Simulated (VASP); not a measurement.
# Si2MoN4 in VASP: single point with PBE+D3(BJ)

Aim: the single point of Si2MoN4 with PBE+D3(BJ).

Everything below comes from runs of VASP 6.6.1. Logs are shortened: lines on timing, memory, paths and dates and some standing lists are left out, and cuts for length are marked.

## (1) The cell of the first run

The cell holds a slab with vacuum, 7 atoms: a = 2.901 Å, b = 2.901 Å, c = 28.638 Å, α = 90.00°, β = 90.00°, γ = 120.00°.

## (2) Single point, PBE+D3(BJ)

Input file INCAR:

```
ALGO     = Normal         # electronic algorithm
DIPOL    = 0.5 0.5 0.640
EDIFF    = 1E-6           # SCF threshold, eV
ENCUT    = 520            # plane-wave cutoff, eV
GGA      = PE             # functional
GGA_COMPAT= False        
IDIPOL   = 3            
ISIF     = 2              # what is computed and relaxed
ISMEAR   = 0              # smearing method
IVDW     = 12             # dispersion correction
LASPH    = True           # aspherical terms in the spheres
LCHARG   = False          # write CHGCAR
LDIPOL   = True         
LREAL    = False          # projectors in reciprocal space
LWAVE    = False          # write WAVECAR
NBANDS   = 30             # bands
NELM     = 120            # most SCF steps
NELMDL   = -8           
PREC     = Accurate       # precision mode
SIGMA    = 0.04           # smearing width, eV
```

Input file KPOINTS:

```
k-points
0
Gamma
  15 15 1
```

Input file POSCAR:

```
Si2MoN4
1.0
    2.9014182097     -0.0000000290      0.0000000000
   -1.4507090797      2.5127018911      0.0000000000
    0.0000000000      0.0000000000     28.6380180325
N Si Mo
4 2 1
Direct
    0.3333333333      0.6666666667      0.5182484813
    0.6666666667      0.3333333333      0.5963071298
    0.6666666667      0.3333333333      0.6829698546
    0.3333333333      0.6666666667      0.7614672712
    0.6666666667      0.3333333333      0.5355876603
    0.6666666667      0.3333333333      0.7437402512
    1.0000000000      0.0000000000      0.6396330226
```

Potentials or basis: VASP PAW PBE potentials, release 64 (N, Si, Mo_sv).

Started as:

```
$ cat potpaw_PBE.64/N/POTCAR potpaw_PBE.64/Si/POTCAR potpaw_PBE.64/Mo_sv/POTCAR > POTCAR
$ mpirun -np 1 vasp_std > vasp.out
```

OUTCAR:

```text
EDIFF = 1E-6
   ENCUT = 520
   GGA = PE
   ISIF = 2
   ISMEAR = 0
   IVDW = 12
   LASPH = True
   LREAL = False
   NELM = 120
   NELMDL = -8
   PREC = Accurate
 IVDW          = 12

 ion  position               nearest neighbor table
   1  0.333  0.667  0.518-   5 1.75   5 1.75   5 1.75
   2  0.667  0.333  0.596-   5 1.74   7 2.08   7 2.08   7 2.08
   3  0.667  0.333  0.683-   6 1.74   7 2.08   7 2.08   7 2.08
   4  0.333  0.667  0.761-   6 1.75   6 1.75   6 1.75
   5  0.667  0.333  0.536-   2 1.74   1 1.75   1 1.75   1 1.75
   6  0.667  0.333  0.744-   3 1.74   4 1.75   4 1.75   4 1.75
   7  0.000  0.000  0.640-   2 2.08   2 2.08   2 2.08   3 2.08   3 2.08   3 2.08

  LATTYP: Found a hexagonal cell.
 ALAT       =     2.9014182097
 C/A-ratio  =     9.8703516566

  Lattice vectors:

 A1 = (   2.9014182097,  -0.0000000290,   0.0000000000)
 A2 = (  -1.4507090797,   2.5127018911,   0.0000000000)
 A3 = (   0.0000000000,   0.0000000000,  28.6380180325)

Analysis of symmetry for initial positions (statically):
=====================================================================
 Subroutine PRICEL returns:
 Original cell was already a primitive cell.

 Routine SETGRP: Setting up the symmetry group for a
 hexagonal supercell.

 Subroutine GETGRP returns: Found  6 space group operations
 (whereof  6 operations were pure point group operations)
 out of a pool of 24 trial point group operations.

The static configuration has the point symmetry C_3v.

Analysis of symmetry for dynamics (positions and initial velocities):
=====================================================================
 Subroutine PRICEL returns:
 Original cell was already a primitive cell.

 Routine SETGRP: Setting up the symmetry group for a
 hexagonal supercell.

 Subroutine GETGRP returns: Found  6 space group operations
 (whereof  6 operations were pure point group operations)
 out of a pool of 24 trial point group operations.

The dynamic configuration has the point symmetry C_3v.

 Subroutine INISYM returns: Found  6 space group operations
 (whereof  6 operations are pure point group operations),
 and found     1 'primitive' translations

----------------------------------------------------------------------------------------

                                     Primitive cell

  volume of cell :     208.7826

  direct lattice vectors                    reciprocal lattice vectors
     2.901418210 -0.000000029  0.000000000     0.344659037  0.198988983  0.000000000
    -1.450709080  2.512701891  0.000000000     0.000000004  0.397977973  0.000000000
     0.000000000  0.000000000 28.638018032     0.000000000  0.000000000  0.034918618

  length of vectors
     2.901418210  2.901418210 28.638018032     0.397977973  0.397977973  0.034918618

  position of ions in fractional coordinates (direct lattice)
     0.333333333  0.666666667  0.518248481
     0.666666667  0.333333333  0.596307130
     0.666666667  0.333333333  0.682969855
     0.333333333  0.666666667  0.761467271
     0.666666667  0.333333333  0.535587660
     0.666666667  0.333333333  0.743740251
     0.000000000  0.000000000  0.639633023

  ion indices of the primitive-cell ions
   primitive index   ion index
                 1           1
                 2           2
                 3           3
                 4           4
                 5           5
                 6           6
                 7           7

----------------------------------------------------------------------------------------

 KPOINTS: k-points

Automatic generation of k-mesh.
 Grid dimensions read from file:
 generate k-points for:   15   15    1

 Generating k-lattice:

  Cartesian coordinates                     Fractional coordinates (reciprocal lattice)
     0.022977269  0.013265932  0.000000000     0.066666667  0.000000000  0.000000000
     0.000000000  0.026531865  0.000000000    -0.000000000  0.066666667  0.000000000
     0.000000000  0.000000000  0.034918618     0.000000000  0.000000000  1.000000000

  Length of vectors
     0.026531865  0.026531865  0.034918618

  Shift w.r.t. Gamma in fractional coordinates (k-lattice)
     0.000000000  0.000000000  0.000000000

 Subroutine IBZKPT returns following result:
 ===========================================

 Found     27 irreducible k-points:

 Following reciprocal coordinates:
            Coordinates               Weight
  0.000000  0.000000  0.000000      1.000000
  0.066667  0.000000  0.000000      6.000000
  0.133333  0.000000  0.000000      6.000000
  0.200000 -0.000000  0.000000      6.000000
  0.266667  0.000000  0.000000      6.000000
  0.333333  0.000000  0.000000      6.000000
[... 16 lines left out ...]
  0.333333  0.200000  0.000000     12.000000
  0.400000  0.200000  0.000000      6.000000
 [... further k-points ...]
   k-points           NKPTS =     27   k-points in BZ     NKDIM =     27   number of bands    NBANDS=     30
   number of dos      NEDOS =    301   number of ions     NIONS =      7
   total plane-waves  NPLWV = 124416
   dimension x,y,z NGX =    24 NGY =   24 NGZ =  216
   dimension x,y,z NGXF=    48 NGYF=   48 NGZF=  432
   ions per type =               4   2   1
   NGX,Y,Z   is equivalent  to a cutoff of  13.75, 13.75, 12.54 a.u.
   NGXF,Y,Z  is equivalent  to a cutoff of  27.50, 27.50, 25.08 a.u.
 SYSTEM =  unknown system
   PREC   = accura    normal or accurate (medium, high low for compatibility)
   ISTART =      0    job   : 0-new  1-cont  2-samecut
   ICHARG =      2    charge: 1-file 2-atom 10-const
   ISPIN  =      1    spin polarized calculation?
   LNONCOLLINEAR =      F non collinear calculations
   LSORBIT =      F    spin-orbit coupling
   LASPH  =      T    aspherical Exc in radial PAW
   ENCUT  =  520.0 eV  38.22 Ry    6.18 a.u.   5.39  5.39 53.25*2*pi/ulx,y,z
   NELM   =    120;   NELMIN=  2; NELMDL= -8     # of ELM steps
   EDIFF  = 0.1E-05   stopping-criterion for ELM
   LREAL  =      F    real-space projection
   EDIFFG = 0.1E-04   stopping-criterion for IOM
   NSW    =      0    number of steps for IOM
   IBRION =     -1    ionic relax: 0-MD 1-quasi-New 2-CG
   NFREE  =      0    steps in history (QN), initial steepest desc. (CG)
   ISIF   =      2    stress and relaxation
   ISYM   =      2    0-nonsym 1-usesym 2-fastsym
   POTIM  = 0.5000    time-step for ionic-motion
   TEBEG  =    0.0;   TEEND  =   0.0 temperature during run
   PSTRESS=    0.0 pullay stress
   NELECT =      42.0000    total number of electrons
   NUPDOWN=      -1.0000    fix difference up-down
   EMIN   =  10.00;   EMAX   =-10.00  energy-range for DOS
   EFERMI =   0.00;   METHOD = LEGACY
   ISMEAR =     0;   SIGMA  =   0.04  broadening in eV -4-tet -1-fermi 0-gaus
   EFERMI_NEDOS =   21; number of points for ismear=-14 and -15
   IALGO  =     38    algorithm
   IMIX   =      4    mixing-type and parameters
     AMIX     =   0.40;   BMIX     =  1.00
     AMIX_MAG =   1.60;   BMIX_MAG =  1.00
  volume/ion in A,a.u.               =      29.83       201.28
  Fermi-wavevector in a.u.,A,eV,Ry     =   0.959238  1.812698 12.519239  0.920138
  Thomas-Fermi vector in A             =   2.088417
   LORBIT       =      0    0 simple, 1 ext, 2 COOP (PROOUT), +10 PAW based schemes
   GGA     = PE    functional components
   LHFCALC =     F    Hartree Fock is set to
   AEXX    =    0.0000 exact exchange contribution
   IVDW    =    12    specifies the selected vdW correction
   LEPSILON=     F    determine dielectric tensor
   LRPA    =     F    only Hartree local field effects (RPA)
 non-spin polarized calculation
 Gauss-broadening in eV      SIGMA  =   0.04
  energy-cutoff  :      520.00
  volume of cell :      208.78
 maximum number of plane-waves:      5723
 NGX is ok and might be reduce to    24
   NGX = 11   NGY = 11   NGZ =107

 dipolmoment           0.000000      0.000000     -0.000001 electrons x Angstroem

 number of electron      41.9999995 magnetization

 dipolmoment           0.000000      0.000000      0.003755 electrons x Angstroem

 Free energy of the ion-electron system (eV)
  ---------------------------------------------------
  ext. energy  EPLUGINS =         0.00000000
  ---------------------------------------------------
  free energy    TOTEN  =       -61.72601958 eV

  energy without entropy =      -61.72601958  energy(sigma->0) =      -61.72601958

 E-fermi :  -0.2251     XC(G=0):  -4.3597

 val. band max:       -0.4870197329   @ k =   0.0000   0.0000   0.0000
 cond. band min:       1.2376745457   @ k =   0.3333   0.3333   0.0000
 fundamental gap:      1.7246942786
 Fermi energy:        -0.2251423583

 k-point     1 :       0.0000    0.0000    0.0000
  band No.  band energies     occupation
      1     -61.8766      2.00000
      2     -35.9970      2.00000
      3     -35.5848      2.00000
      4     -35.5848      2.00000
      5     -19.3238      2.00000
      6     -19.2035      2.00000
[... 22 lines left out ...]
     29       4.6997      0.00000
     30       5.0245      0.00000

 k-point     2 :       0.0667    0.0000    0.0000
  band No.  band energies     occupation
      1     -61.8714      2.00000
      2     -35.9885      2.00000
      3     -35.6271      2.00000
      4     -35.5939      2.00000
      5     -19.2504      2.00000
      6     -19.1328      2.00000
[... 22 lines left out ...]
     29       4.8341      0.00000
     30       5.1376      0.00000

 k-point     3 :       0.1333    0.0000    0.0000
  band No.  band energies     occupation
      1     -61.8566      2.00000
      2     -35.9646      2.00000
      3     -35.7454      2.00000
      4     -35.6193      2.00000
      5     -19.0334      2.00000
      6     -18.9242      2.00000
[... 682 lines left out ...]
     29       7.2024      0.00000
     30       7.7795      0.00000

 k-point    24 :       0.4000    0.2000    0.0000
  band No.  band energies     occupation
      1     -61.7450      2.00000
      2     -36.4047      2.00000
      3     -35.9926      2.00000
      4     -35.7823      2.00000
      5     -16.5050      2.00000
      6     -16.4378      2.00000
[... 22 lines left out ...]
     29       7.3827      0.00000
     30       7.6231      0.00000

 [... further k-points ...]

------------------------ aborting loop because EDIFF is reached ----------------------------------------

 vacuum level on the upper side and lower side of the slab       (xc-potential included)        -0.099        -0.192

 Edisp (eV)   -1.84379

 E8    (eV) :    -0.7262

  FORCE on cell =-STRESS in cart. coord.  units (eV):
  Direction    XX          YY          ZZ          XY          YZ          ZX
  --------------------------------------------------------------------------------------
  -------------------------------------------------------------------------------------
  Total      -0.67759    -0.67759     0.19489    -0.00000     0.00000    -0.00000
  in kB      -5.19979    -5.19979     1.49556    -0.00000     0.00000    -0.00000
  external pressure =       -2.97 kB  Pullay stress =        0.00 kB

 VOLUME and BASIS-vectors are now :
 -----------------------------------------------------------------------------
  energy-cutoff  :      520.00
  volume of cell :      208.78
      direct lattice vectors                 reciprocal lattice vectors
     2.901418210 -0.000000029  0.000000000     0.344659037  0.198988983  0.000000000
    -1.450709080  2.512701891  0.000000000     0.000000004  0.397977973  0.000000000
     0.000000000  0.000000000 28.638018032     0.000000000  0.000000000  0.034918618

 POSITION                                       TOTAL-FORCE (eV/Angst)
 -----------------------------------------------------------------------------------
      0.00000      1.67513     14.84161        -0.000000      0.000000     -0.163189
      1.45071      0.83757     17.07705         0.000000     -0.000000      0.008330
      1.45071      0.83757     19.55890        -0.000000     -0.000000      0.034589
      0.00000      1.67513     21.80691         0.000000      0.000000     -0.016795
      1.45071      0.83757     15.33817         0.000000     -0.000000      0.110705
      1.45071      0.83757     21.29925         0.000000      0.000000      0.018926
      0.00000      0.00000     18.31782        -0.000000      0.000000      0.007434
 -----------------------------------------------------------------------------------
    total drift:                               -0.000000     -0.000000     -0.000878

  FREE ENERGIE OF THE ION-ELECTRON SYSTEM (eV)
  ---------------------------------------------------
  free  energy   TOTEN  =       -63.5698095065 eV

  energy  without entropy=      -63.5698095065  energy(sigma->0) =      -63.56980951

 vacuum level on the upper side and lower side of the slab         4.733         4.640
```

It took 5.3 min on 1 thread of Intel Xeon (Emerald Rapids), shared host; peak memory 0.44 GiB.

What came out:

- Free energy: -63.5698 eV
- Largest force: 0.163 eV/Å
- Band gap on the k mesh: 1.72 eV (least direct gap 2.06 eV)
- Dispersion energy per atom: -0.263 eV

Forces in eV/Å, atoms in the order of the input:
```
N    0.000  0.000 -0.163
N    0.000  0.000  0.008
N    0.000  0.000  0.035
N    0.000  0.000 -0.017
Si   0.000  0.000  0.111
Si   0.000  0.000  0.019
Mo   0.000  0.000  0.007
```

Levels at points of the mesh, in eV from the valence-band top:
```tsv
k point	band 17	band 18	band 19	band 20	band 21	band 22	band 23	band 24	band 25	band 26
(0.00, 0.00, 0.00)	-3.72	-2.59	-2.59	-2.34	0.00	2.80	2.80	3.11	3.11	3.98
```
